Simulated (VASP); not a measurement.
SnSe2:

```
CELL_PARAMETERS angstrom
0.00000 3.40686 3.40686
3.40686 0.00000 3.40686
3.40686 3.40686 0.00000
ATOMIC_POSITIONS crystal
Sn 0.00000 0.00000 0.00000
Se 0.25000 0.25000 0.25000
Se 0.75000 0.75000 0.75000
```

Base run:

* Program: VASP 6.6.1
* Functional: PBE
* Potentials or basis: VASP PAW PBE potentials, release 64 (Sn_d, Se)
* Cutoff: 500 eV
* k mesh: 6 × 6 × 6
* Occupations: fermi-dirac, width 0.02 eV
* Spin: no spin polarisation

Its results: band gap on the k mesh zero (bands 13 and 14 overlap by 1.76 eV); pressure 1.6 GPa.

Task: The run is repeated on the same cell with these changes: functional from PBE to r2SCAN; cutoff from 500 eV to 550 eV. What comes out?

Result: Band gap on the k mesh zero (bands 13 and 14 overlap by 1.82 eV); pressure 0.0 GPa.

Caveats: the structure was generated, so it needn't be the stable form of SnSe2; spin-orbit coupling is left out, which moves the levels of the heavy elements; the PAW data sets were made with another functional, which shifts forces and pressure a little (at least some runs).

Wall times with 3 atoms in the input: PBE single point, 12 s; r2SCAN single point, 75 s. They ran on one MPI rank of Intel Xeon 8481C. Launch command: `mpirun -np 1 vasp_std > vasp.out`. This isn't a like-for-like benchmark. The hosts were shared, so the times are rough.
